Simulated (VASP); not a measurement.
# SiGe3 (R3m) in VASP: notebook, part 2 of 3

VASP 6.6.1.

### 3 Single point, PBE (22.18 Å³/atom)

This run uses another cell than the first one, of 22.18 Å³/atom.

File INCAR:

```
SYSTEM = SiGe3
ALGO = Normal ; EDIFF = 1E-7
ENCUT = 520 ; GGA = PE
ISIF = 2 ; ISMEAR = 0
LASPH = .True. ; LCHARG = .False.
LREAL = .False. ; LWAVE = .False.
NBANDS = 31 ; NELM = 100
PREC = Accurate ; SIGMA = 0.01
```

File KPOINTS:

```
k-points
0
Gamma
  6 6 6
  0 0 0
```

File POSCAR:

```
SiGe3
1.0
    1.9870178458      1.1472052882      6.4875270420
   -1.9870178458      1.1472052882      6.4875270420
    0.0000000000     -2.2944105763      6.4875270420
Si Ge
1 3
Direct
    1.0000089734      0.0000089734      0.0000089734
    0.5000418458      0.5000418458      0.5000418458
    0.3732519593      0.3732519593      0.3732519593
    0.8766972216      0.8766972216      0.8766972216
```

Potentials or basis: VASP PAW PBE potentials, release 64 (Si, Ge_d).

Run with:

```sh
cat potpaw_PBE.64/Si/POTCAR potpaw_PBE.64/Ge_d/POTCAR > POTCAR
mpirun -np 1 vasp_std > vasp.out
```

OUTCAR:

```text
SYSTEM = SiGe3
   EDIFF = 1E-7
   ENCUT = 520
   GGA = PE
   ISIF = 2
   ISMEAR = 0
   LASPH = .True.
   LREAL = .False.
   NELM = 100
   PREC = Accurate

 ion  position               nearest neighbor table
   1  0.000  0.000  0.000-   4 2.40   3 2.42   3 2.42   3 2.42
   2  0.500  0.500  0.500-   4 2.44   4 2.44   4 2.44   3 2.47
   3  0.373  0.373  0.373-   1 2.42   1 2.42   1 2.42   2 2.47
   4  0.877  0.877  0.877-   1 2.40   2 2.44   2 2.44   2 2.44

  LATTYP: Found a trigonal (rhomboedric) cell.
 ALAT       =     6.8813027119
 COS(alpha) =     0.8332398778

  Lattice vectors:

 A1 = (   1.9870178458,   1.1472052882,   6.4875270420)
 A2 = (  -1.9870178458,   1.1472052882,   6.4875270420)
 A3 = (   0.0000000000,  -2.2944105763,   6.4875270420)

Analysis of symmetry for initial positions (statically):
=====================================================================
 Subroutine PRICEL returns:
 Original cell was already a primitive cell.

 Routine SETGRP: Setting up the symmetry group for a
 trigonal (rhombohedral) supercell.

 Subroutine GETGRP returns: Found  6 space group operations
 (whereof  6 operations were pure point group operations)
 out of a pool of 12 trial point group operations.

The static configuration has the point symmetry C_3v.

Analysis of symmetry for dynamics (positions and initial velocities):
=====================================================================
 Subroutine PRICEL returns:
 Original cell was already a primitive cell.

 Routine SETGRP: Setting up the symmetry group for a
 trigonal (rhombohedral) supercell.

 Subroutine GETGRP returns: Found  6 space group operations
 (whereof  6 operations were pure point group operations)
 out of a pool of 12 trial point group operations.

The dynamic configuration has the point symmetry C_3v.

 Subroutine INISYM returns: Found  6 space group operations
 (whereof  6 operations are pure point group operations),
 and found     1 'primitive' translations

----------------------------------------------------------------------------------------

                                     Primitive cell

  volume of cell :      88.7306

  direct lattice vectors                    reciprocal lattice vectors
     1.987017846  1.147205288  6.487527042     0.251633372  0.145280595  0.051380646
    -1.987017846  1.147205288  6.487527042    -0.251633372  0.145280595  0.051380646
     0.000000000 -2.294410576  6.487527042     0.000000000 -0.290561190  0.051380646

  length of vectors
     6.881302712  6.881302712  6.881302712     0.295069103  0.295069103  0.295069103

  position of ions in fractional coordinates (direct lattice)
     0.000008973  0.000008973  0.000008973
     0.500041846  0.500041846  0.500041846
     0.373251959  0.373251959  0.373251959
     0.876697222  0.876697222  0.876697222

  ion indices of the primitive-cell ions
   primitive index   ion index
                 1           1
                 2           2
                 3           3
                 4           4

----------------------------------------------------------------------------------------

 KPOINTS: k-points

Automatic generation of k-mesh.
 Grid dimensions read from file:
 generate k-points for:    6    6    6

 Generating k-lattice:

  Cartesian coordinates                     Fractional coordinates (reciprocal lattice)
     0.041938895  0.024213432  0.008563441     0.166666667  0.000000000 -0.000000000
    -0.041938895  0.024213432  0.008563441     0.000000000  0.166666667 -0.000000000
     0.000000000 -0.048426865  0.008563441     0.000000000  0.000000000  0.166666667

  Length of vectors
     0.049178184  0.049178184  0.049178184

  Shift w.r.t. Gamma in fractional coordinates (k-lattice)
     0.000000000  0.000000000  0.000000000

 Subroutine IBZKPT returns following result:
 ===========================================

 Found     32 irreducible k-points:

 Following reciprocal coordinates:
            Coordinates               Weight
  0.000000  0.000000  0.000000      1.000000
  0.166667 -0.000000 -0.000000      6.000000
  0.333333 -0.000000 -0.000000      6.000000
  0.500000 -0.000000 -0.000000      3.000000
  0.166667  0.166667 -0.000000      6.000000
  0.333333  0.166667 -0.000000     12.000000
[... 16 lines left out ...]
  0.500000  0.500000  0.166667      6.000000
 -0.333333  0.500000  0.166667     12.000000
 [... further k-points ...]
   k-points           NKPTS =     32   k-points in BZ     NKDIM =     32   number of bands    NBANDS=     31
   number of dos      NEDOS =    301   number of ions     NIONS =      4
   total plane-waves  NPLWV = 157464
   dimension x,y,z NGX =    54 NGY =   54 NGZ =   54
   dimension x,y,z NGXF=   108 NGYF=  108 NGZF=  108
   ions per type =               1   3
   NGX,Y,Z   is equivalent  to a cutoff of  13.05, 13.05, 13.05 a.u.
   NGXF,Y,Z  is equivalent  to a cutoff of  26.09, 26.09, 26.09 a.u.
 SYSTEM =  SiGe3
   PREC   = accura    normal or accurate (medium, high low for compatibility)
   ISTART =      0    job   : 0-new  1-cont  2-samecut
   ICHARG =      2    charge: 1-file 2-atom 10-const
   ISPIN  =      1    spin polarized calculation?
   LNONCOLLINEAR =      F non collinear calculations
   LSORBIT =      F    spin-orbit coupling
   LASPH  =      T    aspherical Exc in radial PAW
   ENCUT  =  520.0 eV  38.22 Ry    6.18 a.u.  12.79 12.79 12.79*2*pi/ulx,y,z
   NELM   =    100;   NELMIN=  2; NELMDL= -5     # of ELM steps
   EDIFF  = 0.1E-06   stopping-criterion for ELM
   LREAL  =      F    real-space projection
   EDIFFG = 0.1E-05   stopping-criterion for IOM
   NSW    =      0    number of steps for IOM
   IBRION =     -1    ionic relax: 0-MD 1-quasi-New 2-CG
   NFREE  =      0    steps in history (QN), initial steepest desc. (CG)
   ISIF   =      2    stress and relaxation
   ISYM   =      2    0-nonsym 1-usesym 2-fastsym
   POTIM  = 0.5000    time-step for ionic-motion
   TEBEG  =    0.0;   TEEND  =   0.0 temperature during run
   PSTRESS=    0.0 pullay stress
   NELECT =      46.0000    total number of electrons
   NUPDOWN=      -1.0000    fix difference up-down
   EMIN   =  10.00;   EMAX   =-10.00  energy-range for DOS
   EFERMI =   0.00;   METHOD = LEGACY
   ISMEAR =     0;   SIGMA  =   0.01  broadening in eV -4-tet -1-fermi 0-gaus
   EFERMI_NEDOS =   21; number of points for ismear=-14 and -15
   IALGO  =     38    algorithm
   IMIX   =      4    mixing-type and parameters
     AMIX     =   0.40;   BMIX     =  1.00
     AMIX_MAG =   1.60;   BMIX_MAG =  1.00
  volume/ion in A,a.u.               =      22.18       149.70
  Fermi-wavevector in a.u.,A,eV,Ry     =   1.315133  2.485241 23.532292  1.729575
  Thomas-Fermi vector in A             =   2.445337
   LORBIT       =      0    0 simple, 1 ext, 2 COOP (PROOUT), +10 PAW based schemes
   GGA     = PE    functional components
   LHFCALC =     F    Hartree Fock is set to
   AEXX    =    0.0000 exact exchange contribution
   IVDW    =     0    specifies the selected vdW correction
   LEPSILON=     F    determine dielectric tensor
   LRPA    =     F    only Hartree local field effects (RPA)
 non-spin polarized calculation
 Gauss-broadening in eV      SIGMA  =   0.01
  energy-cutoff  :      520.00
  volume of cell :       88.73
 maximum number of plane-waves:      2437
 NGX is ok and might be reduce to    54
   NGX = 25   NGY = 25   NGZ = 25

 number of electron      46.0000002 magnetization

 Free energy of the ion-electron system (eV)
  ---------------------------------------------------
  ext. energy  EPLUGINS =         0.00000000
  ---------------------------------------------------
  free energy    TOTEN  =       -18.85642397 eV

  energy without entropy =      -18.85642397  energy(sigma->0) =      -18.85642397

 E-fermi :   5.1803     XC(G=0):  -9.7670

 val. band max:        5.1228629052   @ k =   0.0000   0.0000   0.0000
 cond. band min:       5.4722025605   @ k =   0.5000   0.5000  -0.0000
 fundamental gap:      0.3493396553
 Fermi energy:         5.1803448229

 k-point     1 :       0.0000    0.0000    0.0000
  band No.  band energies     occupation
      1     -19.5565      2.00000
      2     -19.5565      2.00000
      3     -19.5534      2.00000
      4     -19.4902      2.00000
      5     -19.4902      2.00000
      6     -19.4352      2.00000
[... 23 lines left out ...]
     30       8.7610      0.00000
     31      11.8496      0.00000
[... 751 lines left out ...]
      1     -19.5803      2.00000
      2     -19.5706      2.00000
      3     -19.5211      2.00000
      4     -19.4705      2.00000
      5     -19.4604      2.00000
      6     -19.4309      2.00000
[... 23 lines left out ...]
     30      12.2190      0.00000
     31      12.7086      0.00000

 [... further k-points ...]
[... 5 lines left out ...]
  --------------------------------------------------------------------------------------
  -------------------------------------------------------------------------------------
  Total        1.1907094      1.1907094      1.0696565      0.0000000      0.0000000      0.0000000
  in kB       21.5002263     21.5002263     19.3144165      0.0000000      0.0000000      0.0000000
  external PRESSURE =      20.7716230 kB  Pullay stress =       0.0000000 kB

 VOLUME and BASIS-vectors are now :
 -----------------------------------------------------------------------------
  energy-cutoff  :      520.00
  volume of cell :       88.73
      direct lattice vectors                 reciprocal lattice vectors
     1.987017846  1.147205288  6.487527042     0.251633372  0.145280595  0.051380646
    -1.987017846  1.147205288  6.487527042    -0.251633372  0.145280595  0.051380646
     0.000000000 -2.294410576  6.487527042     0.000000000 -0.290561190  0.051380646

 POSITION                                       TOTAL-FORCE (eV/Angst)
 -----------------------------------------------------------------------------------
      0.00000      0.00000      0.00017         0.000000      0.000000      0.021904
      0.00000      0.00000      9.73210         0.000000     -0.000000     -0.010299
      0.00000      0.00000      7.26445         0.000000     -0.000000     -0.010668
      0.00000      0.00000     17.06279         0.000000     -0.000000     -0.000938
 -----------------------------------------------------------------------------------
    total drift:                                0.000000      0.000000      0.000028

  FREE ENERGIE OF THE ION-ELECTRON SYSTEM (eV)
  ---------------------------------------------------
  free  energy   TOTEN  =       -18.8564239671 eV

  energy  without entropy=      -18.8564239671  energy(sigma->0) =      -18.85642397
```

OSZICAR:

```text
N       E                     dE             d eps       ncg     rms          rms(c)
DAV:   1     0.395948169098E+03    0.39595E+03   -0.22659E+04  2344   0.369E+03
DAV:   2     0.510212365540E+02   -0.34493E+03   -0.32971E+03  1984   0.799E+02
DAV:   3    -0.153710961471E+02   -0.66392E+02   -0.65472E+02  2341   0.192E+02
DAV:   4    -0.189841562631E+02   -0.36131E+01   -0.36069E+01  2341   0.513E+01
DAV:   5    -0.190649145187E+02   -0.80758E-01   -0.80754E-01  2274   0.871E+00    0.507E+00
DAV:   6    -0.189225288675E+02    0.14239E+00   -0.73761E-02  2838   0.466E+00    0.303E+00
DAV:   7    -0.188525182399E+02    0.70011E-01   -0.14026E-01  2166   0.293E+00    0.222E-01
DAV:   8    -0.188550831402E+02   -0.25649E-02   -0.13917E-02  2600   0.245E+00    0.138E-01
DAV:   9    -0.188562100258E+02   -0.11269E-02   -0.18667E-03  2223   0.146E+00    0.541E-02
DAV:  10    -0.188563749191E+02   -0.16489E-03   -0.35103E-04  2655   0.466E-01    0.300E-02
DAV:  11    -0.188564179868E+02   -0.43068E-04   -0.99451E-05  2539   0.141E-01    0.801E-03
DAV:  12    -0.188564232686E+02   -0.52818E-05   -0.21652E-05  2268   0.573E-02    0.304E-03
DAV:  13    -0.188564237915E+02   -0.52291E-06   -0.14575E-06  2603   0.732E-02    0.114E-03
DAV:  14    -0.188564239621E+02   -0.17058E-06   -0.25930E-07  1942   0.109E-02    0.624E-04
DAV:  15    -0.188564239671E+02   -0.49640E-08   -0.12375E-07  1541   0.489E-03
   1 F= -.18856424E+02 E0= -.18856424E+02  d E =-.233437E-18
```

stdout:

```text
POSCAR found type information on POSCAR SiGe
 POSCAR found :  2 types and       4 ions
 scaLAPACK will be used
 LDA part: xc-table for (Slater+PW92), standard interpolation
 POSCAR, INCAR and KPOINTS ok, starting setup
 FFT: planning ... GRIDC
 FFT: planning ... GRID_SOFT
 FFT: planning ... GRID
 WAVECAR not read
 entering main loop
```

Run time: 1.8 min. Hardware: 1 thread of Intel Xeon 6975P-C (Granite Rapids), shared host; peak memory 0.41 GiB.

Results:

```
Free energy            : -18.8564 eV
Pressure               : 2.1 GPa
Largest force          : 0.022 eV/Å
Band gap on the k mesh : 0.35 eV (least direct gap 0.37 eV)
```

Forces on the atoms (eV/Å):
```
Si   0.000  0.000  0.022
Ge   0.000  0.000 -0.010
Ge   0.000  0.000 -0.011
Ge   0.000  0.000 -0.001
```

### 4 Single point, PBE

This run uses another cell than the first one, of 22.87 Å³/atom.

File INCAR:

```
SYSTEM = SiGe3
  PREC = Accurate
  ENCUT = 520
  EDIFF = 1E-6
  ISMEAR = 0
  SIGMA = 0.01
  LREAL = .FALSE.
  LASPH = .TRUE.
  NELM = 80
  ALGO = Normal
  ISIF = 2
  LWAVE = .FALSE.
  LCHARG = .TRUE.
  GGA = PE
  LELF = .TRUE.
  LVHAR = .TRUE.
  NBANDS = 31
```

File KPOINTS:

```
regular mesh
0
G
  6 6 6
  0 0 0
```

File POSCAR:

```
SiGe3
1.0
    2.0072949386      1.1589122732      6.5537308701
   -2.0072949386      1.1589122732      6.5537308701
    0.0000000000     -2.3178245463      6.5537308701
Si Ge
1 3
Direct
    1.0000089734      0.0000089734      0.0000089734
    0.5000418458      0.5000418458      0.5000418458
    0.3732519593      0.3732519593      0.3732519593
    0.8766972216      0.8766972216      0.8766972216
```

Run with:

```sh
cat potpaw_PBE.64/Si/POTCAR potpaw_PBE.64/Ge_d/POTCAR > POTCAR
mpirun -np 1 vasp_std > vasp.out
```

Run time: 99 s. Hardware: 1 thread of Intel Xeon 6975P-C (Granite Rapids), shared host; peak memory 0.41 GiB.

Results (log left out):

- Free energy: -18.8734 eV
- Pressure: -0.1 GPa
- Largest force: 0.013 eV/Å
- Band gap on the k mesh: 0.22 eV

Forces in eV/Å, atoms in the order of the input:
```
Si   0.000  0.000  0.006
Ge   0.000  0.000  0.009
Ge   0.000  0.000 -0.013
Ge   0.000  0.000 -0.003
```

Stress tensor (GPa, compression positive):
```
-0.02  0.00  0.00
 0.00 -0.02  0.00
 0.00  0.00 -0.22
```

Levels at points of the mesh, in eV from the valence-band top:
```
           k point  band 19  band 20  band 21  band 22  band 23  band 24  band 25  band 26  band 27  band 28
(0.00, 0.00, 0.00)    -1.37    -1.37    -0.06     0.00     0.00     0.22     0.59     2.46     2.46     2.53
(0.50, 0.00, 0.00)    -6.83    -3.59    -3.52    -2.42    -2.16     1.25     1.63     4.12     4.28     5.28
(0.50, 0.50, 0.00)    -7.22    -2.94    -2.93    -1.33    -1.32     0.28     0.73     0.91     3.59     3.64
(0.50, 0.50, 0.50)    -4.23    -1.03    -1.03    -0.67    -0.67     0.80     0.91     3.28     3.28     3.75
```

(Part 2 of 3 ends here.)
